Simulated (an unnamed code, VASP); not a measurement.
**One calculation of I, two programs**

```
I
1.0
     3.61064   -2.37895    0.00000
     3.61064    2.37895    0.00000
     0.00000    0.00000    9.72771
I
4
Direct
  0.64930 0.35070 0.38440
  0.14930 0.85070 0.11560
  0.35070 0.64930 0.61560
  0.85070 0.14930 0.88440
```

Change from the starting cell: volume scaled by 0.98.

Alike in both runs: task single point; functional PBE; k mesh 7 × 7 × 3; occupations fermi-dirac, width 0.05 eV; no spin polarisation.

|  | VASP | unnamed code |
| --- | --- | --- |
| version | VASP 6.6.1 | unnamed code |
| potentials or method | VASP PAW PBE potentials, release 64 (I), cutoff 520 eV | all-electron LAPW, scalar-relativistic |

|  | VASP | unnamed code | unnamed code less VASP |
| --- | --- | --- | --- |
| gap on the k mesh at the Fermi level (eV) | 1.38 | 1.39 | +0.009 |
| least direct gap on the mesh (eV) | 1.47 | 1.48 | +0.012 |
| pressure (GPa) | 2.3 | 2.4 | +0.04 |
| traceless stress, the component that is largest in VASP (GPa) | 1.43 | 1.46 | +0.025 |
| rms of the force components (eV/Å) | 0.595 | 0.601 | +0.0053 |

Atom by atom the forces differ by 0.005 eV/Å (rms over components). The unnamed code ran all-electron here, and VASP with PAW potentials.

Neither program's run includes spin-orbit coupling.

How long it took:

|  | VASP | unnamed code |
| --- | --- | --- |
| wall time | not given | 27 s |
| run on | 1 core | 2 threads |
| processor | Intel Xeon Platinum 8259CL (Skylake/Cascade Lake) | Arm Neoverse V2 |
| launch command | `mpirun -np 1 vasp_std > vasp.out` | `dft run input.yaml --threads 2 --pin off --max-ram 6144MiB --backend cpu --events-out ev --progress --plain --runs-dir out` |

Each time is that of a single run on a shared host, so it is rough. A time includes anything else that the run computed. The unnamed code was a development build. These times show the scale of the cost.
